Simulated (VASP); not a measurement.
# CaF in VASP: notebook

Runs on CaF. Level: PBE. Tasks: relaxation of cell and atoms, single point.

Everything below comes from runs of VASP 6.6.1. Logs are shortened: lines on timing, memory, paths and dates and some standing lists are left out, and cuts for length are marked.

### Step 1. The cell of the first run

It takes space group Fm-3m (No. 225, cubic). Conventional cell: a = 5.288 Å, b = 5.288 Å, c = 5.288 Å, α = 90.00°, β = 90.00°, γ = 90.00°. Within 3.5 Å of Ca (site symmetry m-3m) lie 6 F at 2.64 Å. Within 3.5 Å of F (site symmetry m-3m) lie 6 Ca at 2.64 Å.

### Step 2. Relaxation of cell and atoms, PBE

File INCAR:

```
  ALGO = Normal
  EDIFF = 1E-7
  EDIFFG = -0.01
  ENCUT = 600
  GGA = PE
  IBRION = 2
  ISIF = 3
  ISMEAR = 0
  LASPH = T
  LCHARG = F
  LREAL = F
  LWAVE = F
  NELM = 60
  NSW = 100
  PREC = Accurate
  SIGMA = 0.1
```

File KPOINTS:

```
k-points
0
Gamma
  18 18 18
```

File POSCAR:

```
CaF
1.0
    0.0000000000      2.6441067581      2.6441067581
    2.6441067581      0.0000000000      2.6441067581
    2.6441067581      2.6441067581      0.0000000000
Ca F
1 1
Direct
    0.5000000000      0.5000000000      0.5000000000
    0.0000000000      0.0000000000      0.0000000000
```

Potentials or basis: VASP PAW PBE potentials, release 64 (Ca_sv, F).

On the command line:

```console
$ cat potpaw_PBE.64/Ca_sv/POTCAR potpaw_PBE.64/F/POTCAR > POTCAR
$ mpirun -np 1 vasp_std > vasp.out
```

OUTCAR:

```text
EDIFF = 1E-7
   EDIFFG = -0.01
   ENCUT = 600
   GGA = PE
   IBRION = 2
   ISIF = 3
   ISMEAR = 0
   LASPH = T
   LREAL = F
   NELM = 60
   NSW = 100
   PREC = Accurate

 ion  position               nearest neighbor table
   1  0.500  0.500  0.500-
   2  0.000  0.000  0.000-

  LATTYP: Found a face centered cubic cell.
 ALAT       =     5.2882135162

  Lattice vectors:

 A1 = (   0.0000000000,   2.6441067581,   2.6441067581)
 A2 = (   2.6441067581,   0.0000000000,   2.6441067581)
 A3 = (   2.6441067581,   2.6441067581,   0.0000000000)

Analysis of symmetry for initial positions (statically):
=====================================================================
 Subroutine PRICEL returns:
 Original cell was already a primitive cell.

 Routine SETGRP: Setting up the symmetry group for a
 face centered cubic supercell.

 Subroutine GETGRP returns: Found 48 space group operations
 (whereof 48 operations were pure point group operations)
 out of a pool of 48 trial point group operations.

The static configuration has the point symmetry O_h .

Analysis of symmetry for dynamics (positions and initial velocities):
=====================================================================
 Subroutine PRICEL returns:
 Original cell was already a primitive cell.

 Routine SETGRP: Setting up the symmetry group for a
 face centered cubic supercell.

 Subroutine GETGRP returns: Found 48 space group operations
 (whereof 48 operations were pure point group operations)
 out of a pool of 48 trial point group operations.

The dynamic configuration has the point symmetry O_h .

 Subroutine INISYM returns: Found 48 space group operations
 (whereof 48 operations are pure point group operations),
 and found     1 'primitive' translations

----------------------------------------------------------------------------------------

                                     Primitive cell

  volume of cell :      36.9715

  direct lattice vectors                    reciprocal lattice vectors
     0.000000000  2.644106758  2.644106758    -0.189099778  0.189099778  0.189099778
     2.644106758  0.000000000  2.644106758     0.189099778 -0.189099778  0.189099778
     2.644106758  2.644106758  0.000000000     0.189099778  0.189099778 -0.189099778

  length of vectors
     3.739331638  3.739331638  3.739331638     0.327530423  0.327530423  0.327530423

  position of ions in fractional coordinates (direct lattice)
     0.500000000  0.500000000  0.500000000
     0.000000000  0.000000000  0.000000000

  ion indices of the primitive-cell ions
   primitive index   ion index
                 1           1
                 2           2

----------------------------------------------------------------------------------------

 KPOINTS: k-points

Automatic generation of k-mesh.
 Grid dimensions read from file:
 generate k-points for:   18   18   18

 Generating k-lattice:

  Cartesian coordinates                     Fractional coordinates (reciprocal lattice)
    -0.010505543  0.010505543  0.010505543     0.055555556  0.000000000  0.000000000
     0.010505543 -0.010505543  0.010505543     0.000000000  0.055555556  0.000000000
     0.010505543  0.010505543 -0.010505543     0.000000000  0.000000000  0.055555556

  Length of vectors
     0.018196135  0.018196135  0.018196135

  Shift w.r.t. Gamma in fractional coordinates (k-lattice)
     0.000000000  0.000000000  0.000000000

 Subroutine IBZKPT returns following result:
 ===========================================

 Found    195 irreducible k-points:

 Following reciprocal coordinates:
            Coordinates               Weight
  0.000000  0.000000  0.000000      1.000000
  0.055556  0.000000  0.000000      8.000000
  0.111111  0.000000  0.000000      8.000000
  0.166667  0.000000  0.000000      8.000000
  0.222222  0.000000  0.000000      8.000000
  0.277778  0.000000  0.000000      8.000000
[... 16 lines left out ...]
 -0.277778  0.055556  0.000000     24.000000
 -0.222222  0.055556  0.000000     24.000000
 [... further k-points ...]
   k-points           NKPTS =    195   k-points in BZ     NKDIM =    195   number of bands    NBANDS=     12
   number of dos      NEDOS =    301   number of ions     NIONS =      2
   total plane-waves  NPLWV =  27000
   dimension x,y,z NGX =    30 NGY =   30 NGZ =   30
   dimension x,y,z NGXF=    60 NGYF=   60 NGZF=   60
   ions per type =               1   1
   NGX,Y,Z   is equivalent  to a cutoff of  13.34, 13.34, 13.34 a.u.
   NGXF,Y,Z  is equivalent  to a cutoff of  26.68, 26.68, 26.68 a.u.
 SYSTEM =  unknown system
   PREC   = accura    normal or accurate (medium, high low for compatibility)
   ISTART =      0    job   : 0-new  1-cont  2-samecut
   ICHARG =      2    charge: 1-file 2-atom 10-const
   ISPIN  =      1    spin polarized calculation?
   LNONCOLLINEAR =      F non collinear calculations
   LSORBIT =      F    spin-orbit coupling
   LASPH  =      T    aspherical Exc in radial PAW
   ENCUT  =  600.0 eV  44.10 Ry    6.64 a.u.   7.47  7.47  7.47*2*pi/ulx,y,z
   NELM   =     60;   NELMIN=  2; NELMDL= -5     # of ELM steps
   EDIFF  = 0.1E-06   stopping-criterion for ELM
   LREAL  =      F    real-space projection
   EDIFFG = -.1E-01   stopping-criterion for IOM
   NSW    =    100    number of steps for IOM
   IBRION =      2    ionic relax: 0-MD 1-quasi-New 2-CG
   NFREE  =      1    steps in history (QN), initial steepest desc. (CG)
   ISIF   =      3    stress and relaxation
   ISYM   =      2    0-nonsym 1-usesym 2-fastsym
   POTIM  = 0.5000    time-step for ionic-motion
   TEBEG  =    0.0;   TEEND  =   0.0 temperature during run
   PSTRESS=    0.0 pullay stress
   NELECT =      17.0000    total number of electrons
   NUPDOWN=      -1.0000    fix difference up-down
   EMIN   =  10.00;   EMAX   =-10.00  energy-range for DOS
   EFERMI =   0.00;   METHOD = LEGACY
   ISMEAR =     0;   SIGMA  =   0.10  broadening in eV -4-tet -1-fermi 0-gaus
   EFERMI_NEDOS =   21; number of points for ismear=-14 and -15
   IALGO  =     38    algorithm
   IMIX   =      4    mixing-type and parameters
     AMIX     =   0.40;   BMIX     =  1.00
     AMIX_MAG =   1.60;   BMIX_MAG =  1.00
  volume/ion in A,a.u.               =      18.49       124.75
  Fermi-wavevector in a.u.,A,eV,Ry     =   1.263578  2.387817 21.723471  1.596630
  Thomas-Fermi vector in A             =   2.396928
   LORBIT       =      0    0 simple, 1 ext, 2 COOP (PROOUT), +10 PAW based schemes
   GGA     = PE    functional components
   LHFCALC =     F    Hartree Fock is set to
   AEXX    =    0.0000 exact exchange contribution
   IVDW    =     0    specifies the selected vdW correction
   LEPSILON=     F    determine dielectric tensor
   LRPA    =     F    only Hartree local field effects (RPA)
 conjugate gradient relaxation of ions
 non-spin polarized calculation
 Gauss-broadening in eV      SIGMA  =   0.10
  energy-cutoff  :      600.00
  volume of cell :       36.97
 maximum number of plane-waves:      1258
 NGX is ok and might be reduce to    30

--------------------------------------- Ionic step        1  -------------------------------------------

 number of electron      17.0000006 magnetization

 Free energy of the ion-electron system (eV)
  ---------------------------------------------------
  ext. energy  EPLUGINS =         0.00000000
  ---------------------------------------------------
  free energy    TOTEN  =        -8.35442601 eV

  energy without entropy =       -8.34667146  energy(sigma->0) =       -8.35054874

------------------------ aborting loop because EDIFF is reached ----------------------------------------

  FORCE on cell =-STRESS in cart. coord.  units (eV):
  Direction    XX          YY          ZZ          XY          YZ          ZX
  --------------------------------------------------------------------------------------
  -------------------------------------------------------------------------------------
  Total        0.0932565      0.0932565      0.0932565      0.0000000      0.0000000      0.0000000
  in kB        4.0413150      4.0413150      4.0413150      0.0000000      0.0000000      0.0000000
  external PRESSURE =       4.0413150 kB  Pullay stress =       0.0000000 kB
[... 57 lines left out ...]
  energy  without entropy=       -8.3471171320  energy(sigma->0) =       -8.35100345

--------------------------------------- Ionic step        3  -------------------------------------------

 number of electron      17.0000002 magnetization

 Free energy of the ion-electron system (eV)
  ---------------------------------------------------
  ext. energy  EPLUGINS =         0.00000000
  ---------------------------------------------------
  free energy    TOTEN  =        -8.35503051 eV

  energy without entropy =       -8.34724256  energy(sigma->0) =       -8.35113654

 E-fermi :   5.0150     XC(G=0):  -9.2240

 val. band max:        5.0093026958   @ k =  -0.3889   0.4444   0.1667
 cond. band min:       5.0184226222   @ k =  -0.3333   0.4444   0.1111
 fundamental gap:      0.0091199263
 Fermi energy:         5.0150026738

 k-point     1 :       0.0000    0.0000    0.0000
  band No.  band energies     occupation
      1     -37.7315      2.00000
      2     -20.9898      2.00000
      3     -18.6445      2.00000
      4     -18.6445      2.00000
      5     -18.6445      2.00000
      6      -2.3149      2.00000
      7      -2.3149      2.00000
      8      -2.3149      2.00000
      9       2.1981      2.00000
     10       6.3481      0.00000
     11       6.3481      0.00000
     12       6.3481      0.00000
[... 331 lines left out ...]
 k-point    24 :      -0.2222    0.0556    0.0000
  band No.  band energies     occupation
      1     -37.7180      2.00000
      2     -21.0652      2.00000
      3     -18.6654      2.00000
      4     -18.6525      2.00000
      5     -18.6144      2.00000
      6      -2.8737      2.00000
      7      -2.5035      2.00000
      8      -2.4651      2.00000
      9       3.6986      2.00000
     10       5.9065      0.00000
     11       6.8568      0.00000
     12       6.9736      0.00000

 [... further k-points ...]
[... 5 lines left out ...]
  --------------------------------------------------------------------------------------
  -------------------------------------------------------------------------------------
  Total        0.0014481      0.0014481      0.0014481      0.0000000      0.0000000     -0.0000000
  in kB        0.0619581      0.0619581      0.0619581      0.0000000      0.0000000     -0.0000000
  external PRESSURE =       0.0619581 kB  Pullay stress =       0.0000000 kB
[... 17 lines left out ...]
  FREE ENERGIE OF THE ION-ELECTRON SYSTEM (eV)
  ---------------------------------------------------
  free  energy   TOTEN  =        -8.3550305128 eV

  energy  without entropy=       -8.3472425598  energy(sigma->0) =       -8.35113654

 reached required accuracy - stopping structural energy minimisation
```

It took 5 min on 1 thread of Intel Xeon 8481C, shared host; peak memory 0.27 GiB.

What came out:

| Property | Result |
| --- | --- |
| Free energy | -8.3550 eV |
| Relaxed volume | 18.72 Å³/atom |
| Relaxed cell | a = 3.755 Å, b = 3.755 Å, c = 3.755 Å, α = 60.00°, β = 60.00°, γ = 60.00° |
| Space group after relaxing (to 0.1 Å) | Fm-3m (No. 225) |
| Energy gained by relaxing | 0.3 meV/atom |
| Ionic steps | 3 |
| Pressure after relaxing | 0.0 GPa |
| Band gap on the k mesh | zero (an odd number of electrons rules out a gap without spin polarisation) |

The path:
| step | energy change (eV) | largest force (eV/Å) | pressure (GPa) | volume (Å³) |
| --- | --- | --- | --- | --- |
| 1 | 0.0000 | 0.0000 | 0.40 | 36.97 |
| 2 | -0.0005 | 0.0000 | 0.19 | 37.22 |
| 3 | -0.0006 | 0.0000 | 0.01 | 37.45 |

Final structure:
```
Ca F
1.0
     0.00000    2.65535    2.65535
     2.65535    0.00000    2.65535
     2.65535    2.65535    0.00000
Ca F
1 1
Direct
  0.50000 0.50000 0.50000
  0.00000 0.00000 0.00000
```

Levels at points of the mesh, in eV from the Fermi level:
```tsv
k point	band 6	band 7	band 8	band 9	band 10	band 11	band 12
(0.00, 0.00, 0.00)	-7.33	-7.33	-7.33	-2.82	1.33	1.33	1.33
(0.50, 0.00, 0.00)	-8.34	-7.68	-7.68	0.25	1.38	2.42	2.42
(0.50, 0.50, 0.00)	-7.92	-7.51	-7.51	-0.70	1.24	2.80	3.34
```

Caveat: an odd number of electrons without spin polarisation forces a metal; a magnetic or distorted state may lie lower.

(Continued in part 2 of 2.)

The gap in the log of VASP goes by the Fermi energy; the results here count the filled bands.